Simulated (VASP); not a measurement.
# BN (P6_3mc) in VASP: further runs, part 2 of 2

VASP 6.6.1. The steps go on from the part before.

## (3) Single point, PBEsol (atoms moved along the polar distortion)

INCAR reads:

```
SYSTEM = BN
PREC = Accurate ; ENCUT = 600
EDIFF = 1E-6 ; ISMEAR = 0
SIGMA = 0.01 ; LREAL = .False.
LASPH = .True. ; NELM = 120
ALGO = Normal ; ISIF = 2
LWAVE = .False. ; LCHARG = .True.
GGA = PS ; LELF = .True.
LVHAR = .True. ; NBANDS = 16
GGA_COMPAT = .False.
```

KPOINTS reads:

```
Automatic mesh
0
Gamma
  12 12 6
  0 0 0
```

POSCAR reads:

```
BN
1.0
    2.5500000000      0.0000000000      0.0000000000
   -1.2750000000      2.2083647797      0.0000000000
    0.0000000000      0.0000000000      4.2100000000
B N
2 2
Direct
    0.3333333333      0.6666666667     -0.0002775631
    0.6666666667      0.3333333333      0.4997224369
    0.3333333333      0.6666666667      0.3742775631
    0.6666666667      0.3333333333      0.8742775631
```

Potentials or basis: VASP PAW PBE potentials, release 64 (B, N).

Launch:

```console
$ cat potpaw_PBE.64/B/POTCAR potpaw_PBE.64/N/POTCAR > POTCAR
$ mpirun -np 1 vasp_std > vasp.out
```

OUTCAR:

```text
SYSTEM = BN
   PREC = Accurate
   ENCUT = 600
   EDIFF = 1E-6
   ISMEAR = 0
   LREAL = .False.
   LASPH = .True.
   NELM = 120
   ISIF = 2
   GGA = PS

 ion  position               nearest neighbor table
   1  0.333  0.667  1.000-   4 1.56   4 1.56   4 1.56   3 1.58
   2  0.667  0.333  0.500-   3 1.56   3 1.56   3 1.56   4 1.58
   3  0.333  0.667  0.374-   2 1.56   2 1.56   2 1.56   1 1.58
   4  0.667  0.333  0.874-   1 1.56   1 1.56   1 1.56   2 1.58

  LATTYP: Found a hexagonal cell.
 ALAT       =     2.5500000000
 C/A-ratio  =     1.6509803922

  Lattice vectors:

 A1 = (   2.5500000000,   0.0000000000,   0.0000000000)
 A2 = (  -1.2750000000,   2.2083647797,   0.0000000000)
 A3 = (   0.0000000000,   0.0000000000,   4.2100000000)

Analysis of symmetry for initial positions (statically):
=====================================================================
 Subroutine PRICEL returns:
 Original cell was already a primitive cell.

 Routine SETGRP: Setting up the symmetry group for a
 hexagonal supercell.

 Subroutine GETGRP returns: Found 12 space group operations
[... 174 lines left out ...]
 cond. band min:      12.4497142066   @ k =   0.3333   0.3333   0.0000
 fundamental gap:      4.9729551120
 Fermi energy:         7.5601718814

 k-point     1 :       0.0000    0.0000    0.0000
  band No.  band energies     occupation
      1     -12.9130      2.00000
      2      -8.7084      2.00000
      3      -3.4979      2.00000
      4       5.3343      2.00000
      5       5.3343      2.00000
      6       7.2100      2.00000
[... 433 lines left out ...]
      3      -1.3850      2.00000
      4       0.0787      2.00000
      5       1.4946      2.00000
      6       3.1541      2.00000
[... 8 lines left out ...]
     15      23.4159      0.00000
     16      23.6599      0.00000

 [... further k-points ...]

------------------------ aborting loop because EDIFF is reached ----------------------------------------

  FORCE on cell =-STRESS in cart. coord.  units (eV):
  Direction    XX          YY          ZZ          XY          YZ          ZX
  --------------------------------------------------------------------------------------
  -------------------------------------------------------------------------------------
  Total       -0.5291003     -0.5291003     -0.2684610     -0.0000000      0.0000000      0.0000000
  in kB      -35.7565401    -35.7565401    -18.1425672     -0.0000000      0.0000000      0.0000000
  external PRESSURE =     -29.8852158 kB  Pullay stress =       0.0000000 kB

 VOLUME and BASIS-vectors are now :
 -----------------------------------------------------------------------------
  energy-cutoff  :      600.00
  volume of cell :       23.71
      direct lattice vectors                 reciprocal lattice vectors
     2.550000000  0.000000000  0.000000000     0.392156863  0.226411870  0.000000000
    -1.275000000  2.208364780  0.000000000     0.000000000  0.452823741  0.000000000
     0.000000000  0.000000000  4.210000000     0.000000000  0.000000000  0.237529691

 POSITION                                       TOTAL-FORCE (eV/Angst)
 -----------------------------------------------------------------------------------
     -0.00000      1.47224      4.20883        -0.000000     -0.000000      0.002089
      1.27500      0.73612      2.10383         0.000000      0.000000      0.002089
     -0.00000      1.47224      1.57571        -0.000000     -0.000000     -0.002089
      1.27500      0.73612      3.68071         0.000000      0.000000     -0.002089
 -----------------------------------------------------------------------------------
    total drift:                               -0.000000     -0.000000     -0.000354

  FREE ENERGIE OF THE ION-ELECTRON SYSTEM (eV)
  ---------------------------------------------------
  free  energy   TOTEN  =       -36.6322006934 eV

  energy  without entropy=      -36.6322006934  energy(sigma->0) =      -36.63220069
```

Wall time 29 s (1 thread of Intel Xeon 8481C, shared host); peak memory 0.15 GiB.

What came out:

```yaml
Free_energy: -36.6322 eV
Pressure: -3.0 GPa
Band_gap_on_the_k_mesh: 4.97 eV (least direct gap 8.18 eV)
```

Forces in eV/Å, atoms in the order of the input:
```
B    0.000  0.000  0.002
B    0.000  0.000  0.002
N    0.000  0.000 -0.002
N    0.000  0.000 -0.002
```

Stress tensor (GPa, compression positive):
```
-3.58  0.00  0.00
 0.00 -3.58  0.00
 0.00  0.00 -1.81
```

Caveat: the cell differs from its parent crystal (atoms moved along the polar distortion); the PAW data sets were made with another functional, which shifts forces and pressure a little. A k mesh can miss the band edges.

## (4) Relaxation of the atoms, PBEsol

INCAR reads:

```
SYSTEM = BN
PREC     = Accurate       ! precision mode
ENCUT    = 520            ! plane-wave cutoff, eV
EDIFF    = 1E-7           ! SCF threshold, eV
ISMEAR   = 0              ! smearing method
SIGMA    = 0.02           ! smearing width, eV
LREAL    = .False.        ! projectors in reciprocal space
LASPH    = .True.         ! aspherical terms in the spheres
NELM     = 120            ! most SCF steps
ALGO     = Normal         ! electronic algorithm
ISIF     = 2              ! what is computed and relaxed
LWAVE    = .False.        ! write WAVECAR
LCHARG   = .False.        ! write CHGCAR
GGA      = PS             ! functional
IBRION   = 2              ! ionic algorithm
NSW      = 70             ! ionic steps
EDIFFG   = -0.002         ! ionic threshold
GGA_COMPAT= .False.      
NELMIN   = 4
```

KPOINTS is that of step 3.

POSCAR reads:

```
BN
1.0
    2.5500000000      0.0000000000      0.0000000000
   -1.2750000000      2.2083647797      0.0000000000
    0.0000000000      0.0000000000      4.2100000000
B N
2 2
Direct
    0.3333333333      0.6666666667      0.0000000000
    0.6666666667      0.3333333333      0.5000000000
    0.3333333333      0.6666666667      0.3740000000
    0.6666666667      0.3333333333      0.8740000000
```

Launch:

```console
$ cat potpaw_PBE.64/B/POTCAR potpaw_PBE.64/N/POTCAR > POTCAR
$ mpirun -np 1 vasp_std > vasp.out
```

It took 70 s on 1 thread of Intel Xeon 8481C, shared host; peak memory 0.14 GiB.

It converged, with:

| Quantity | Value |
| --- | --- |
| Free energy | -36.6246 eV |
| Energy gained by relaxing | 0.0 meV/atom |
| Ionic steps | 3 |
| Pressure after relaxing | -2.7 GPa |
| Band gap on the k mesh | 4.97 eV (least direct gap 8.18 eV) |

Stress tensor (GPa, compression positive):
```
-3.29  0.00  0.00
 0.00 -3.29  0.00
 0.00  0.00 -1.53
```

Step by step:
```csv
step,energy change (eV),largest force (eV/Å),pressure (GPa)
1,0.0000,0.0529,-2.72
2,0.0001,0.0667,-2.68
3,-0.0001,0.0000,-2.70
```

Final structure:
```
B N
1.0
     2.55000    0.00000    0.00000
    -1.27500    2.20836    0.00000
     0.00000    0.00000    4.21000
B N
2 2
Direct
  0.33333 0.66667 0.99973
  0.66667 0.33333 0.49973
  0.33333 0.66667 0.37427
  0.66667 0.33333 0.87427
```

Levels at points of the mesh, in eV from the valence-band top:
```csv
k point,band 6,band 7,band 8,band 9,band 10,band 11
"(0.00, 0.00, 0.00)",-0.27,0.00,0.00,8.28,8.28,8.58
"(0.50, 0.00, 0.00)",-5.01,-4.47,-2.11,6.53,7.81,10.49
"(0.00, 0.00, 0.50)",-1.19,-1.19,-1.19,9.37,9.37,9.84
"(0.50, 0.00, 0.50)",-3.79,-3.57,-3.57,6.43,6.43,9.92
```

Caveat: the PAW data sets were made with another functional, which shifts forces and pressure a little.

## (5) The runs side by side

```tsv
task	cell	cutoff (eV)	smearing	gap on the mesh (eV)	pressure (GPa)
single point	as given, atomic positions A	600	gaussian 0.01 eV	4.21	9.6
single point	as given, atomic positions B	600	gaussian 0.01 eV	4.97	-3.0
relaxation of the atoms	atoms relaxed, atomic positions C	520	gaussian 0.02 eV	4.97	-2.7
```

Alike in all rows: level PBEsol; potentials or basis VASP PAW PBE potentials, release 64 (B, N); no spin polarisation; k mesh 12 × 12 × 6.

Caveats: the PAW data sets were made with another functional, which shifts forces and pressure a little; the stress differs along the axes, from 2 to 24 GPa (at least some runs).

Absolute energies hang on the potentials; compare differences alone.
